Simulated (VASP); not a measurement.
Here is a VASP 6.6.1 calculation.

File POSCAR:

```
CdSe
1.0
    0.0000000000      3.0677809647      3.0677809647
    3.0677809647      0.0000000000      3.0677809647
    3.0677809647      3.0677809647      0.0000000000
Cd Se
1 1
Direct
    0.0000000000      0.0000000000      0.0000000000
    0.2500000000      0.2500000000      0.2500000000
```

INCAR.step1

```
SYSTEM = CdSe
  PREC = Accurate
  ENCUT = 500
  EDIFF = 1E-8
  ISMEAR = 0
  SIGMA = 0.01
  LREAL = .False.
  LASPH = .True.
  NELM = 60
  ALGO = Normal
  LWAVE = .True.
  LCHARG = .False.
  GGA = CA
```

File INCAR.step2:

```
SYSTEM = CdSe
  PREC = Accurate
  ENCUT = 500
  EDIFF = 1E-8
  ISMEAR = 0
  SIGMA = 0.01
  LREAL = .False.
  LASPH = .True.
  NELM = 1
  ALGO = Exact
  LWAVE = .True.
  LCHARG = .False.
  GGA = CA
  NBANDS = 160
  LOPTICS = .True.
  ISTART = 1
```

File INCAR.step3:

```
SYSTEM = CdSe
  PREC = Accurate
  ENCUT = 500
  EDIFF = 1E-8
  ISMEAR = 0
  SIGMA = 0.01
  LREAL = .False.
  LASPH = .True.
  ALGO = EVGW0
  LWAVE = .False.
  LCHARG = .False.
  GGA = CA
  NELMGW = 1
  NBANDS = 160
  ENCUTGW = 60.0
  NOMEGA = 48
  PRECFOCK = Fast
  ISTART = 1
  NBANDSGW = 17
```

Contents of KPOINTS:

```
regular mesh
0
Gamma
  4 4 4
  0 0 0
```

Potentials or basis: VASP PAW LDA potentials, release 64 (Cd_GW, Se_GW).

The run is started by

```bash
$ cat potpaw_LDA.64/Cd_GW/POTCAR potpaw_LDA.64/Se_GW/POTCAR > POTCAR
$ cp INCAR.step1 INCAR
$ mpirun -np 1 vasp_std > vasp.out
$ cp INCAR.step2 INCAR
$ mpirun -np 1 vasp_std > vasp.out
$ cp INCAR.step3 INCAR
$ mpirun -np 1 vasp_std > vasp.out
```

(1) Estimate the quasiparticle gap.

(2) Estimate the least direct quasiparticle gap.

(3) Predict the band gap on the k mesh, mean-field level.

Answers

(1) 0.94 eV.

(2) 0.94 eV.

(3) 0.28 eV, direct.

Caveat: the k points lie up to 0.44 Å⁻¹ apart; bands, screening cutoff and mesh are small and nothing is extrapolated, so the quasiparticle values aren't converged.

Time and hardware: the VASP run behind this (2 atoms in its input) needed 4.9 min of wall time on one MPI rank of Intel Xeon 6975P-C. The host was shared, so the time is rough.
